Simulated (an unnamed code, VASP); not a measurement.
# C25O in VASP and in the unnamed code

```
C O
1.0
     5.05093    0.00000    0.00000
    -2.52547    4.37424    0.00000
     0.00000    0.00000   24.36757
C O
25 1
Cartesian
  0.0000 1.4581 4.0000
  -1.2627 3.6452 4.0000
  2.5255 1.4581 4.0000
  1.2627 3.6452 4.0000
  0.0000 0.0000 4.5155
  -1.2627 2.1871 4.5155
  2.5255 0.0000 4.5155
  1.2627 2.1871 4.5155
  0.0000 0.0000 6.0620
  -1.2627 2.1871 6.0620
  2.5255 0.0000 6.0620
  1.2627 2.1871 6.0620
  1.2627 0.7290 6.3989
  0.0000 2.9162 6.3989
  3.7882 0.7290 6.3989
  2.5255 2.9162 6.3989
  1.2627 0.7290 10.3673
  0.0000 2.9162 10.3673
  3.7882 0.7290 10.3673
  2.5255 2.9162 10.3673
  0.0000 1.4581 10.3676
  -1.2627 3.6452 10.3676
  2.5255 1.4581 10.3676
  1.2627 3.6452 10.3676
  1.2627 3.6452 11.9376
  2.3832 3.6452 12.2378
```

Alike in both runs: task single point; functional PBE; k mesh 6 × 6 × 1; occupations gaussian, width 0.05 eV; no spin polarisation.

```csv
,VASP,unnamed code
version,VASP 6.6.1,unnamed code
potentials or method,"VASP PAW PBE potentials, release 64 (C, O)","scalar-relativistic, plane waves, PAW"
plane-wave cutoff (eV),520,420
valence electrons in the cell,106,106
```

The unnamed code gave:

| Property | Result |
| --- | --- |
| gap on the k mesh at the Fermi level (eV) | none |
| rms of the force components (eV/Å) | 2.496 |

What did VASP give for the same quantities?

gap on the k mesh at the Fermi level (eV): none; rms of the force components (eV/Å): 2.514.

Atom by atom the forces differ by 0.129 eV/Å (rms over components). A gap of «none» marks a metal or a gap that the smearing closes.

Noted on VASP's run: the standard files for N, O and F lose accuracy on very short bonds.

Time and hardware:

|  | VASP | unnamed code |
| --- | --- | --- |
| wall time | not given | 106 s |
| run on | 1 core | 2 threads |
| processor | Intel Xeon 8259CL | Arm Neoverse N1 |
| launch command | `mpirun -np 1 vasp_std > vasp.out` | `dft run input.yaml --threads 2 --pin off --max-ram 6144MiB --backend cpu --events-out ev --progress --plain --runs-dir out` |

Each run was timed once on a shared host, so it is rough. A time includes anything else that the run computed. The unnamed code was a development build. These times show the scale of the cost.
